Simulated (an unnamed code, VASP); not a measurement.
# One calculation of GaN, two programs

```xyz
2
Lattice="0.0000 2.1200 2.1200 2.1200 0.0000 2.1200 2.1200 2.1200 0.0000" Properties=species:S:1:pos:R:3 pbc="T T T"
Ga    0.0000    0.0000    0.0000
N     2.1200    2.1200    2.1200
```

Alike in both runs: task single point; functional LDA; k mesh 8 × 8 × 8; occupations gaussian, width 0.05 eV; no spin polarisation.

|  | VASP | unnamed code |
| --- | --- | --- |
| version | VASP 6.6.1 | unnamed code |
| potentials or method | VASP PAW LDA potentials, release 64 (Ga_d, N_h) | scalar-relativistic, plane waves, PAW |
| plane-wave cutoff (eV) | 1330 | 420 |
| valence electrons in the cell | 18 | 18 |

|  | VASP | unnamed code | unnamed code less VASP |
| --- | --- | --- | --- |
| gap on the k mesh at the Fermi level (eV) | 0.37 | 0.35 | -0.021 |
| least direct gap on the mesh (eV) | 2.71 | 2.68 | -0.031 |
| pressure (GPa) | -8.5 | -9.6 | -1.06 |

LDA's correlation is that of Perdew and Zunger in VASP and of Perdew and Wang (1992) in the unnamed code.

Run times:

- unnamed code: 1.2 s of wall time on 1 thread (processor not recorded), started by `dft run input.yaml --threads 1 --pin off --max-ram 1228MiB --backend cpu --events-out ev --progress --plain --runs-dir out`.

Each run was timed once on a host shared with other jobs, which can slow it. A run may also have computed things that aren't shown. The unnamed code was a development build. These times show the scale of the cost.
